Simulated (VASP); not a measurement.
Here is a VASP 6.6.1 calculation.

Contents of INCAR:

```
ALGO = Normal ; EDIFF = 1E-8
ENCUT = 520 ; GGA = PE
ISIF = 2 ; ISMEAR = -1
LASPH = True ; LCHARG = False
LEFG = True ; LREAL = False
LWAVE = False ; NBANDS = 60
NELM = 80 ; PREC = Accurate
SIGMA = 0.02
```

File KPOINTS:

```
k-points
0
Gamma
  5 4 4
```

The input POSCAR:

```
TiO2
1.0
    4.5597058777      0.0000000000      0.0000000000
    0.0000000000      5.5514292824      0.0000000000
    0.0000000000      0.0000000000      4.9879041706
Ti O
4 8
Direct
    0.0000000000      0.1745283019      0.2500000000
    0.5000000000      0.3254716981      0.7500000000
    0.0000000000      0.8254716981      0.7500000000
    0.5000000000      0.6745283019      0.2500000000
    0.2703969330      0.3819147933      0.4196939629
    0.2296030670      0.1180852067      0.9196939629
    0.7703969330      0.1180852067      0.5803060371
    0.7296030670      0.3819147933      0.0803060371
    0.7296030670      0.6180852067      0.5803060371
    0.7703969330      0.8819147933      0.0803060371
    0.2296030670      0.8819147933      0.4196939629
    0.2703969330      0.6180852067      0.9196939629
```

Potentials or basis: VASP PAW PBE potentials, release 64 (Ti_sv, O).

Launch:

```console
$ cat potpaw_PBE.64/Ti_sv/POTCAR potpaw_PBE.64/O/POTCAR > POTCAR
$ mpirun -np 1 vasp_std > vasp.out
```

(1) Estimate the band gap on the k mesh.

(2) Estimate the pressure.

(3) Predict the largest force.

Results:

(1) 2.51 eV (least direct gap 2.54 eV).

(2) -1.2 GPa.

(3) 0.091 eV/Å.

Caveat: without QUAD_EFG the Cq values of the log hold for a quadrupole moment of 1 mb, not for the nuclei.

Cost: the VASP run behind this (12 atoms in its input) took 8.4 min of wall time on one MPI rank of AMD EPYC 7R43 (Zen 3). The host was shared with other jobs.
